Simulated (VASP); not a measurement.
**CoSi2: single point with PBE**

The system is CoSi2, a slab with vacuum.

```
Si Co
1.0
     3.61747    0.00000    0.00000
    -1.80873    3.13282    0.00000
     0.00000    0.00000   25.41401
Si Co
4 2
Direct
  0.66667 0.33333 0.57252
  0.00000 0.00000 0.63700
  0.33333 0.66667 0.69385
  0.66667 0.33333 0.75893
  0.33333 0.66667 0.60037
  0.00000 0.00000 0.72857
```

```json
{
 "Program": "VASP 6.6.1",
 "Task": "single point",
 "Functional": "PBE",
 "Potentials or basis": "VASP PAW PBE potentials, release 64 (Si, Co)",
 "Cutoff": "520 eV",
 "k mesh": "12 × 12 × 1",
 "Occupations": "methfessel-paxton, width 0.1 eV",
 "Spin": "no spin polarisation",
 "Dipole correction": "yes",
 "Further INCAR settings": "ALGO = Normal; EDIFF = 1e-06; NBANDS = 26; NELMDL = -8"
}
```

- Largest force: 0.635 eV/Å
- Band gap on the k mesh: zero (bands 17 and 18 overlap by 2.51 eV)

Forces on the atoms (eV/Å):
```
Si   0.000  0.000 -0.493
Si   0.000  0.000 -0.271
Si   0.000  0.000 -0.028
Si   0.000  0.000  0.023
Co   0.000  0.000  0.635
Co   0.000  0.000  0.134
```

Levels at points of the mesh, in eV from the Fermi level:
| k point | band 15 | band 16 | band 17 | band 18 | band 19 | band 20 | band 21 | band 22 |
| --- | --- | --- | --- | --- | --- | --- | --- | --- |
| (0.00, 0.00, 0.00) | 1.26 | 1.26 | 1.99 | 3.15 | 3.54 | 3.54 | 4.06 | 4.21 |
| (0.50, 0.00, 0.00) | -1.20 | -1.15 | -0.55 | -0.52 | 1.15 | 1.80 | 2.33 | 3.98 |

Run time: 7.2 min on 1 thread of Intel Xeon 8481C (shared host), peak memory 0.42 GiB.

Spin polarisation is off, so any magnetic state and its effect on volume and gap are missing.
